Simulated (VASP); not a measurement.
Set up this calculation in VASP 6.6.1, as the native input.

| Item | Value |
| --- | --- |
| Task | single point |
| Functional | PBE |
| Potentials or basis | VASP PAW PBE potentials, release 64 (Be) |
| Cutoff | 520 eV |
| k mesh | 21 × 21 × 21 |
| Occupations | fermi-dirac, width 0.08 eV |
| Spin | no spin polarisation |
| Dipole correction | no |
| Further INCAR settings | ALGO = Normal; EDIFF = 1e-07; NBANDS = 9 |

The structure of Be lies in POSCAR:

```
Be
1.0
   -2.0219059354      2.0219059354      1.0290473541
    2.0219059354     -2.0219059354      1.0290473541
    2.0219059354      2.0219059354     -1.0290473541
Be
2
Direct
   -0.3750000000     -0.1250000000     -0.2500000000
    0.3750000000      0.1250000000      0.2500000000
```

One way to write it, as run:

INCAR

```
PREC     = Accurate       # precision mode
ENCUT    = 520            # plane-wave cutoff, eV
EDIFF    = 1E-7           # SCF threshold, eV
ISMEAR   = -1             # smearing method
SIGMA    = 0.08           # smearing width, eV
LREAL    = F              # projectors in reciprocal space
LASPH    = T              # aspherical terms in the spheres
NELM     = 80             # most SCF steps
ALGO     = Normal         # electronic algorithm
ISIF     = 2              # what is computed and relaxed
LWAVE    = F              # write WAVECAR
LCHARG   = F              # write CHGCAR
GGA      = PE             # functional
NBANDS   = 9              # bands
```

KPOINTS

```
Automatic mesh
0
Gamma
  21 21 21
```

Potentials or basis: VASP PAW PBE potentials, release 64 (Be).

Command:

```console
$ cat potpaw_PBE.64/Be/POTCAR > POTCAR
$ mpirun -np 1 vasp_std > vasp.out
```

Results of the run:

- Pressure: 11.1 GPa
- Band gap on the k mesh: zero (bands 2 and 3 overlap by 5.44 eV)

Caveat: the cell stands under pressure.

It took 110 s on 1 thread of Oxide Virtual Turin-like Processor (shared host), peak memory 0.17 GiB.
